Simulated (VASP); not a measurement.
# Si16B (a cell with a defect) in VASP: molecular dynamics with PBE

Aim: the molecular dynamics of Si16B (a cell with a defect) with PBE.

All numbers are computed with VASP 6.6.1; they aren't measurements. Logs are shortened: lines on timing, memory, paths and dates and some standing lists are left out, and cuts for length are marked.

## Step 1: The cell of the first run

The cell holds a defect, 17 atoms: a = 7.679 Å, b = 7.679 Å, c = 7.679 Å, α = 60.00°, β = 60.00°, γ = 60.00°.

## Step 2: Molecular dynamics, PBE, collinear spin

INCAR

```
SYSTEM = Si16B
ALGO = Normal
EDIFF = 1E-5
ENCUT = 360
GGA = PE
GGA_COMPAT = .False.
IBRION = 0
ISIF = 2
ISMEAR = -1
ISPIN = 2
ISYM = 0
LASPH = .True.
LCHARG = .False.
LORBIT = 11
LREAL = .False.
LWAVE = .False.
MAGMOM = 0 0 0 0 0 0 0 0 0 0 0 0 0 0 0 0 1
MAXMIX = 40
MDALGO = 2
NBANDS = 52
NELM = 200
NELMIN = 4
NSW = 30
POTIM = 1.5
PREC = Normal
RANDOM_SEED = 795827 0 0
SIGMA = 0.02
SMASS = 0
TEBEG = 2100.0
TEEND = 2100.0
```

KPOINTS

```
k-points
0
Gamma
  2 2 2
  0 0 0
```

POSCAR

```
Si16B
1.0
    0.0000000000      5.4300000000      5.4300000000
    5.4300000000      0.0000000000      5.4300000000
    5.4300000000      5.4300000000      0.0000000000
Si B
16 1
Direct
   -0.0241110800      0.0181235500      0.0308337300
    0.1396718600      0.1786871900      0.0692954900
    0.0364330900     -0.0322466500      0.4027029000
    0.1372932400      0.0212082000      0.6244660400
   -0.0563149300      0.5418456400     -0.0530294200
    0.0807110400      0.6360721500      0.1148954500
    0.0059916900      0.4366826200      0.5125475600
    0.1785812100      0.5747925300      0.5791076900
    0.5075838800      0.0144040100      0.0024550400
    0.6047288900      0.0992924000      0.1869552900
    0.4682696100      0.0447034500      0.5462715400
    0.6746288600      0.1593232800      0.6175698300
    0.4309074700      0.4761873800      0.0659378800
    0.5747238800      0.6411789700      0.1296156400
    0.5682234500      0.5275628200      0.5202333300
    0.6545128000      0.6416925300      0.6835909100
    0.7988321300      0.3126959000      0.6570967700
```

Potentials or basis: VASP PAW PBE potentials, release 64 (Si, B).

The run is started by

```bash
$ cat potpaw_PBE.64/Si/POTCAR potpaw_PBE.64/B/POTCAR > POTCAR
$ mpirun -np 1 vasp_std > vasp.out
```

OUTCAR:

```text
SYSTEM = Si16B
   EDIFF = 1E-5
   ENCUT = 360
   GGA = PE
   IBRION = 0
   ISIF = 2
   ISMEAR = -1
   ISPIN = 2
   ISYM = 0
   LASPH = .True.
   LORBIT = 11
   LREAL = .False.
   NELM = 200
   NELMIN = 4
   NSW = 30
   POTIM = 1.5
   PREC = Normal
   TEBEG = 2100.0

 ion  position               nearest neighbor table
   1  0.976  0.018  0.031-   2 2.34  10 2.35   6 2.44   4 2.71   3 2.93
   2  0.140  0.179  0.069-   3 2.22   9 2.34   1 2.34   5 2.35
   3  0.036  0.968  0.403-   2 2.22   4 2.45   8 2.50  12 2.52   1 2.93
   4  0.137  0.021  0.624-  11 2.38  17 2.43   3 2.45   7 2.62   1 2.71
   5  0.944  0.542  0.947-  14 2.35   2 2.35   8 2.44   6 2.52
   6  0.081  0.636  0.115-  13 2.24   1 2.44   5 2.52   7 2.54
   7  0.006  0.437  0.513-  17 1.83  16 2.40   8 2.40   6 2.54   4 2.62  15 3.05
   8  0.179  0.575  0.579-   7 2.40   5 2.44   3 2.50  15 2.65
   9  0.508  0.014  0.002-  10 2.34   2 2.34  14 2.38  12 2.44
  10  0.605  0.099  0.187-  11 2.30   9 2.34   1 2.35  13 2.39
  11  0.468  0.045  0.546-  10 2.30   4 2.38  12 2.52  16 2.56
  12  0.675  0.159  0.618-  17 2.04  15 2.33   9 2.44  11 2.52   3 2.52
  13  0.431  0.476  0.066-   6 2.24  14 2.37  10 2.39  16 2.57
  14  0.575  0.641  0.130-   5 2.35  13 2.37   9 2.38  15 2.65
  15  0.568  0.528  0.520-  17 2.04  16 2.30  12 2.33   8 2.65  14 2.65   7 3.05
  16  0.655  0.642  0.684-  17 2.27  15 2.30   7 2.40  11 2.56  13 2.57
  17  0.799  0.313  0.657-   7 1.83  12 2.04  15 2.04  16 2.27   4 2.43

IMPORTANT INFORMATION: All symmetrisations will be switched off!
NOSYMM: (Re-)initialisation of all symmetry stuff for point group C_1.

----------------------------------------------------------------------------------------

                                     Primitive cell

  volume of cell :     320.2060

  direct lattice vectors                    reciprocal lattice vectors
     0.000000000  5.430000000  5.430000000    -0.092081031  0.092081031  0.092081031
     5.430000000  0.000000000  5.430000000     0.092081031 -0.092081031  0.092081031
     5.430000000  5.430000000  0.000000000     0.092081031  0.092081031 -0.092081031

  length of vectors
     7.679179644  7.679179644  7.679179644     0.159489025  0.159489025  0.159489025

  position of ions in fractional coordinates (direct lattice)
     0.975888920  0.018123550  0.030833730
     0.139671860  0.178687190  0.069295490
     0.036433090  0.967753350  0.402702900
     0.137293240  0.021208200  0.624466040
     0.943685070  0.541845640  0.946970580
     0.080711040  0.636072150  0.114895450
[... 9 lines left out ...]
     0.654512800  0.641692530  0.683590910
     0.798832130  0.312695900  0.657096770

  ion indices of the primitive-cell ions
   primitive index   ion index
                 1           1
                 2           2
                 3           3
                 4           4
                 5           5
                 6           6
[... 9 lines left out ...]
                16          16
                17          17

----------------------------------------------------------------------------------------

 KPOINTS: k-points

Automatic generation of k-mesh.
 Grid dimensions read from file:
 generate k-points for:    2    2    2

 Generating k-lattice:

  Cartesian coordinates                     Fractional coordinates (reciprocal lattice)
    -0.046040516  0.046040516  0.046040516     0.500000000  0.000000000  0.000000000
     0.046040516 -0.046040516  0.046040516     0.000000000  0.500000000  0.000000000
     0.046040516  0.046040516 -0.046040516     0.000000000  0.000000000  0.500000000

  Length of vectors
     0.079744512  0.079744512  0.079744512

  Shift w.r.t. Gamma in fractional coordinates (k-lattice)
     0.000000000  0.000000000  0.000000000

 Subroutine IBZKPT returns following result:
 ===========================================

 Found      8 irreducible k-points:

 Following reciprocal coordinates:
            Coordinates               Weight
  0.000000  0.000000  0.000000      1.000000
  0.500000  0.000000  0.000000      1.000000
[... 24 lines left out ...]
   EDIFF  = 0.1E-04   stopping-criterion for ELM
   LREAL  =      F    real-space projection
   EDIFFG = 0.1E-03   stopping-criterion for IOM
   NSW    =     30    number of steps for IOM
   IBRION =      0    ionic relax: 0-MD 1-quasi-New 2-CG
   NFREE  =      0    steps in history (QN), initial steepest desc. (CG)
   ISIF   =      2    stress and relaxation
   ISYM   =      0    0-nonsym 1-usesym 2-fastsym
   POTIM  = 1.5000    time-step for ionic-motion
   TEBEG  = 2100.0;   TEEND  =2100.0 temperature during run
   PSTRESS=    0.0 pullay stress
   NELECT =      67.0000    total number of electrons
   NUPDOWN=      -1.0000    fix difference up-down
   EMIN   =  10.00;   EMAX   =-10.00  energy-range for DOS
   EFERMI =   0.00;   METHOD = LEGACY
   ISMEAR =    -1;   SIGMA  =   0.02  broadening in eV -4-tet -1-fermi 0-gaus
   EFERMI_NEDOS =   21; number of points for ismear=-14 and -15
   IALGO  =     38    algorithm
   IMIX   =      4    mixing-type and parameters
     AMIX     =   0.40;   BMIX     =  1.00
     AMIX_MAG =   1.60;   BMIX_MAG =  1.00
  volume/ion in A,a.u.               =      18.84       127.11
  Fermi-wavevector in a.u.,A,eV,Ry     =   0.971904  1.836632 12.852022  0.944597
  Thomas-Fermi vector in A             =   2.102159
   LORBIT       =     11    0 simple, 1 ext, 2 COOP (PROOUT), +10 PAW based schemes
   GGA     = PE    functional components
   LHFCALC =     F    Hartree Fock is set to
   AEXX    =    0.0000 exact exchange contribution
   IVDW    =     0    specifies the selected vdW correction
   LEPSILON=     F    determine dielectric tensor
   LRPA    =     F    only Hartree local field effects (RPA)
 molecular dynamics for ions
 spin polarized calculation
  energy-cutoff  :      360.00
  volume of cell :      320.21
 maximum number of plane-waves:      4992
   NGX = 23   NGY = 23   NGZ = 23

--------------------------------------- Ionic step        1  -------------------------------------------

 number of electron      66.9999995 magnetization      -0.0115630

 number of electron      66.9999995 magnetization       0.0002812

 Free energy of the ion-electron system (eV)
  ---------------------------------------------------
  ext. energy  EPLUGINS =         0.00000000
  ---------------------------------------------------
  free energy    TOTEN  =       -84.69788899 eV

  energy without entropy =      -84.68981983  energy(sigma->0) =      -84.69385441

------------------------ aborting loop because EDIFF is reached ----------------------------------------

  FORCE on cell =-STRESS in cart. coord.  units (eV):
  Direction    XX          YY          ZZ          XY          YZ          ZX
  --------------------------------------------------------------------------------------
  -------------------------------------------------------------------------------------
  Total       -4.7807271     -1.2500393      5.8930016     -2.2339883      3.7619465     -2.6344666
  in kB      -23.9207644     -6.2546754     29.4861220    -11.1779458     18.8232113    -13.1817719
  external PRESSURE =      -0.2297726 kB  Pullay stress =       0.0000000 kB
[... 164 lines left out ...]
  ENERGY OF THE ELECTRON-ION-THERMOSTAT SYSTEM (eV)
  ---------------------------------------------------
% ion-electron   TOTEN  =       -84.631352  see above
  kinetic energy EKIN   =         4.278591
  kin. lattice  EKIN_LAT=         0.000000  (temperature 2068.78 K)
  nose potential ES     =        -0.000460
  nose kinetic   EPS    =         0.000004
  ---------------------------------------------------
  total energy   ETOTAL =       -80.353218 eV

[... ionic steps 4 to 27 ...]

--------------------------------------- Ionic step       28  -------------------------------------------

 number of electron      67.0000004 magnetization      -0.0000075

 number of electron      67.0000004 magnetization       0.0000002
[... 123 lines left out ...]
 number of electron      67.0000001 magnetization      -0.0000587

 number of electron      67.0000001 magnetization       0.0000061

 Free energy of the ion-electron system (eV)
  ---------------------------------------------------
  ext. energy  EPLUGINS =         0.00000000
  ---------------------------------------------------
  free energy    TOTEN  =       -84.36279351 eV

  energy without entropy =      -84.34722209  energy(sigma->0) =      -84.35500780

 E-fermi :   6.1809     XC(G=0):  -9.7170

 val. band max:        6.1757248260   @ k =   0.5000   0.0000   0.0000
 cond. band min:       6.2153350513   @ k =   0.0000   0.0000   0.5000
 fundamental gap:      0.0396102253
 Fermi energy:         6.1809033906

 spin component 1

 k-point     1 :       0.0000    0.0000    0.0000
  band No.  band energies     occupation
      1      -6.3155      1.00000
      2      -4.1748      1.00000
      3      -3.7620      1.00000
      4      -3.6385      1.00000
      5      -3.4131      1.00000
      6      -2.6847      1.00000
[... 373 lines left out ...]
     44       9.5196      0.00000
     45       9.6191      0.00000
 Fermi energy:         6.1809033906

 spin component 2

 k-point     1 :       0.0000    0.0000    0.0000
  band No.  band energies     occupation
      1      -6.3155      1.00000
      2      -4.1748      1.00000
      3      -3.7620      1.00000
      4      -3.6385      1.00000
      5      -3.4131      1.00000
      6      -2.6847      1.00000
[... 373 lines left out ...]
     44       9.5196      0.00000
     45       9.6191      0.00000
 [bands above 45 left out]

------------------------ aborting loop because EDIFF is reached ----------------------------------------

  FORCE on cell =-STRESS in cart. coord.  units (eV):
  Direction    XX          YY          ZZ          XY          YZ          ZX
  --------------------------------------------------------------------------------------
  -------------------------------------------------------------------------------------
  Total        0.0642147     -3.0373074     -7.2307810      3.2266552      1.9179228     -4.0099130
  in kB        0.3213037    -15.1974193    -36.1798121     16.1448367      9.5964858    -20.0639321
  external PRESSURE =     -17.0186426 kB  Pullay stress =       0.0000000 kB
[... 38 lines left out ...]
  ENERGY OF THE ELECTRON-ION-THERMOSTAT SYSTEM (eV)
  ---------------------------------------------------
% ion-electron   TOTEN  =       -84.362794  see above
  kinetic energy EKIN   =         5.713125
  kin. lattice  EKIN_LAT=         0.000000  (temperature 2762.40 K)
  nose potential ES     =        -1.706261
  nose kinetic   EPS    =         0.000161
  ---------------------------------------------------
  total energy   ETOTAL =       -80.355769 eV

 total charge

# of ion       s       p       d       tot
------------------------------------------
    1        0.757   0.908   0.000   1.665
    2        0.771   0.835   0.000   1.606
    3        0.790   0.858   0.000   1.648
    4        0.819   0.785   0.000   1.604
    5        0.759   0.913   0.000   1.672
    6        0.822   0.809   0.000   1.631
[... 9 lines left out ...]
   16        0.784   0.824   0.000   1.608
   17        0.709   1.041   0.000   1.750
--------------------------------------------------
tot         13.278  14.483   0.000  27.761

 magnetization (x)

# of ion       s       p       d       tot
------------------------------------------
    1        0.000   0.000   0.000   0.000
    2       -0.000   0.000   0.000   0.000
    3        0.000  -0.000   0.000  -0.000
    4        0.000   0.000   0.000   0.000
    5       -0.000  -0.000   0.000  -0.000
    6       -0.000   0.000   0.000   0.000
[... 9 lines left out ...]
   16        0.000  -0.000   0.000  -0.000
   17        0.000   0.000   0.000   0.000
--------------------------------------------------
tot          0.000   0.000   0.000   0.000
```

It took 31 min on 1 thread of Intel Xeon 8259CL, shared host; peak memory 0.46 GiB.

Results:

| Item | Value |
| --- | --- |
| Valence electrons inside the program's atomic spheres | Si 1.67, 1.61, 1.65, 1.60, 1.63, 1.62, 1.57, 1.55, 1.69, 1.59 (each value once); B 1.75 |

The path:
```tsv
step	potential energy change (eV)	largest force (eV/Å)	pressure (GPa)	volume (Å³)	temperature (K)
1	0.0000	3.6282	-0.02	320.21	2099
2	0.0254	4.3371	0.09	320.21	2088
3	0.0665	4.9659	0.19	320.21	2069
4	0.1065	5.3904	0.26	320.21	2051
5	0.1298	5.5080	0.29	320.21	2042
6	0.1308	5.2777	0.25	320.21	2044
7	0.1170	4.7390	0.16	320.21	2055
8	0.1051	3.9948	0.04	320.21	2066
9	0.1133	3.1787	-0.09	320.21	2068
10	0.1535	3.1939	-0.21	320.21	2055
11	0.2285	3.2369	-0.31	320.21	2027
12	0.3329	3.2196	-0.37	320.21	1986
13	0.4566	3.1825	-0.41	320.21	1939
14	0.5875	3.1532	-0.42	320.21	1891
15	0.7152	3.2341	-0.41	320.21	1848
16	0.8338	3.3666	-0.40	320.21	1815
17	0.9400	3.5237	-0.40	320.21	1794
18	1.0283	3.9097	-0.42	320.21	1787
19	1.0911	4.2203	-0.46	320.21	1800
20	1.1201	4.4182	-0.53	320.21	1835
21	1.1080	4.4766	-0.65	320.21	1898
22	1.0518	4.3809	-0.80	320.21	1988
23	0.9548	4.1342	-0.99	320.21	2104
24	0.8281	3.7561	-1.17	320.21	2238
25	0.6882	3.4692	-1.35	320.21	2378
26	0.5535	3.1440	-1.51	320.21	2513
27	0.4410	2.7791	-1.63	320.21	2629
28	0.3637	2.4041	-1.71	320.21	2713
29	0.3286	2.5634	-1.74	320.21	2758
30	0.3351	2.8536	-1.70	320.21	2762
```

Caveat: the k points lie up to 0.50 Å⁻¹ apart; the cutoff is under 1.25 times the usual one of these potentials, so pressure, stress and relaxed cells hold a basis-set (Pulay) error.
